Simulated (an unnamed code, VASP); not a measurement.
## CuO in VASP and in the unnamed code

File INCAR:

```
SYSTEM = CuO
PREC = Accurate ; ENCUT = 520
EDIFF = 1E-7 ; ISMEAR = -1
SIGMA = 0.5 ; LREAL = .FALSE.
LASPH = .TRUE. ; NELM = 80
ALGO = Normal ; ISIF = 2
LWAVE = .FALSE. ; LCHARG = .FALSE.
GGA = PE ; NBANDS = 25
```

File KPOINTS:

```
Automatic mesh
0
G
  16 16 8
  0 0 0
```

POSCAR

```
CuO
1.0
    2.3446500000     -1.7134000000      0.0000000000
    2.3446500000      1.7134000000      0.0000000000
   -0.8605500000      0.0000000000      5.0594400000
Cu O
2 2
Direct
    0.0032000000      0.4968000000      0.0000000000
    0.4968000000      0.0032000000      0.5000000000
    0.5714000000      0.4056000000      0.2537000000
    0.4056000000      0.5714000000      0.7537000000
```

Input for the unnamed code:

```yaml
crystal:
  lattice:
    - [2.34465, -1.7134, 0.0]
    - [2.34465, 1.7134, 0.0]
    - [-0.86055, 0.0, 5.05944]
  atoms:
    - { symbol: Cu, position: [0.0032, 0.4968, 0.0] }
    - { symbol: Cu, position: [0.4968, 0.0032, 0.5] }
    - { symbol: O, position: [0.5714, 0.4056, 0.2537] }
    - { symbol: O, position: [0.4056, 0.5714, 0.7537] }
basis:
  ecutwfc: 420
kpoints:
  mp_grid: { grid: [16, 16, 8] }
hamiltonian:
  xc: pbe
scf:
  occupations: { method: fermi_dirac, width: 0.5 }
output:
  forces: true
  stress: true
  eigenvalues: true
```

Alike in both runs: task single point; functional PBE; k mesh 16 × 16 × 8; occupations fermi-dirac, width 0.5 eV; no spin polarisation.

|  | VASP | unnamed code |
| --- | --- | --- |
| version | VASP 6.6.1 | unnamed code |
| potentials or method | VASP PAW PBE potentials, release 64 (Cu, O) | scalar-relativistic, plane waves, PAW |
| plane-wave cutoff (eV) | 520 | 420 |
| valence electrons in the cell | 34 | 50 |

```csv
,VASP,unnamed code,unnamed code less VASP
gap on the k mesh at the Fermi level (eV),none,none,-
pressure (GPa),9.7,9.0,-0.63
"traceless stress, the component that is largest in VASP (GPa)",-1.64,-1.51,+0.123
rms of the force components (eV/Å),0.428,0.414,-0.0141
```

Atom by atom the forces differ by 0.023 eV/Å (rms over components). A gap of «none» marks a metal or a gap that the smearing closes. VASP's potentials hold 34 valence electrons a cell and the unnamed code's 50, so a difference there can come from the potentials and not from the codes.

How long it took:

- unnamed code: 54 s of wall time on 1 thread of an Arm Neoverse V2, started by `dft run input.yaml --threads 1 --pin off --max-ram 2560MiB --backend cpu --events-out ev --progress --plain --runs-dir out`.

Each time is that of a single run on a shared host, so it is rough. A time includes anything else that the run computed. The unnamed code was a development build.
